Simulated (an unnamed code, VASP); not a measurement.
**One calculation of ZrS2, two programs**

File INCAR:

```
SYSTEM = ZrS2
PREC = Accurate
ENCUT = 400
EDIFF = 1E-6
ISMEAR = 0
SIGMA = 0.02
LREAL = .False.
LASPH = .True.
NELM = 120
ALGO = Normal
ISIF = 2
LWAVE = .False.
LCHARG = .True.
LDIPOL = .True.
IDIPOL = 3
DIPOL = 0.5 0.5 0.500
GGA = PE
IVDW = 12
LELF = .True.
LVHAR = .True.
LVACPOTAV = .True.
NBANDS = 19
GGA_COMPAT = .False.
NELMDL = -8
```

File KPOINTS:

```
regular mesh
0
Gamma
  9 9 1
  0 0 0
```

POSCAR

```
ZrS2
1.0
    3.6010000000      0.0000000000      0.0000000000
   -1.8005000000      3.1185574790      0.0000000000
    0.0000000000      0.0000000000     32.0000000000
Zr S
1 2
Direct
    0.0000000000      0.0000000000      0.5000000000
    0.3333333333      0.6666666667      0.5492343750
    0.3333333333      0.6666666667      0.4507656250
```

Input for the unnamed code:

```yaml
crystal:
  lattice:
    - [3.601, 0.0, 0.0]
    - [-1.8005, 3.118557479, 0.0]
    - [0.0, 0.0, 32.0]
  atoms:
    - { symbol: Zr, position: [0.0, 0.0, 0.5] }
    - { symbol: S, position: [0.3333333333, 0.6666666667, 0.549234375] }
    - { symbol: S, position: [0.3333333333, 0.6666666667, 0.450765625] }
  periodic: [true, true, false]
basis:
  ecutwfc: 420
kpoints:
  mp_grid: { grid: [9, 9, 1] }
hamiltonian:
  xc: pbe
  pseudopotentials: { kind: paw, paw: { folder: soft_1 } }
  dispersion: d3bj
scf:
  occupations: { method: gaussian, width: 0.02 }
output:
  forces: true
  stress: true
  eigenvalues: true
```

Alike in both runs: task single point; functional PBE; dispersion D3(BJ); k mesh 9 × 9 × 1; occupations gaussian, width 0.02 eV; no spin polarisation.

```csv
,VASP,unnamed code
version,VASP 6.6.1,unnamed code
potentials or method,"VASP PAW PBE potentials, release 64 (Zr_sv, S), cutoff 400 eV","scalar-relativistic, plane waves, PAW"
valence electrons in the cell,24,24
```

|  | VASP | unnamed code | unnamed code less VASP |
| --- | --- | --- | --- |
| gap on the k mesh at the Fermi level (eV) | 1.03 | 1.02 | -0.007 |
| least direct gap on the mesh (eV) | 1.25 | 1.25 | -0.010 |
| rms of the force components (eV/Å) | 0.102 | 0.102 | +0.0006 |

Atom by atom the forces differ by 0.001 eV/Å (rms over components).

Run times:

- unnamed code: 6.6 s of wall time on 1 thread of an AMD EPYC 7R43 (Zen 3), started by `dft run input.yaml --threads 1 --pin off --max-ram 3072MiB --backend cpu --events-out ev --progress --plain --runs-dir out`.

Each run was timed once on a host shared with other jobs, which can slow it. A time includes anything else that the run computed. The unnamed code was a development build.
